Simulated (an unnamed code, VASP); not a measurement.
## One calculation of TiAl3, two programs

```
Ti Al
1.0
    -1.92267    1.92267    4.31140
     1.92267   -1.92267    4.31140
     1.92267    1.92267   -4.31140
Ti Al
1 3
Direct
  0.00000 0.00000 0.00000
  0.51740 0.51740 0.00000
  0.75000 0.25000 0.50000
  0.25000 0.75000 0.50000
```

Alike in both runs: task single point; functional PBE; k mesh 18 × 18 × 18; occupations gaussian, width 0.15 eV; no spin polarisation.

|  | VASP | unnamed code |
| --- | --- | --- |
| version | VASP 6.6.1 | unnamed code |
| potentials or method | VASP PAW PBE potentials, release 64 (Ti_sv, Al) | scalar-relativistic, plane waves, PAW |
| plane-wave cutoff (eV) | 520 | 420 |
| valence electrons in the cell | 21 | 21 |

|  | VASP | unnamed code | unnamed code less VASP |
| --- | --- | --- | --- |
| gap on the k mesh at the Fermi level (eV) | none | none | - |
| pressure (GPa) | 0.3 | 0.3 | +0.03 |
| rms of the force components (eV/Å) | 0.214 | 0.214 | +0.0001 |

Atom by atom the forces differ by 0.000 eV/Å (rms over components). A gap of «none» marks a metal or a gap that the smearing closes.

How long it took:

- unnamed code: 91 s of wall time on 1 thread of an Intel Xeon at 2.5 GHz (Skylake/Cascade Lake), started by `dft run input.yaml --threads 1 --pin off --max-ram 2560MiB --backend cpu --events-out ev --progress --plain --runs-dir out`.

Each time is that of a single run on a shared host, so it is rough. A time includes anything else that the run computed. The unnamed code was a development build.
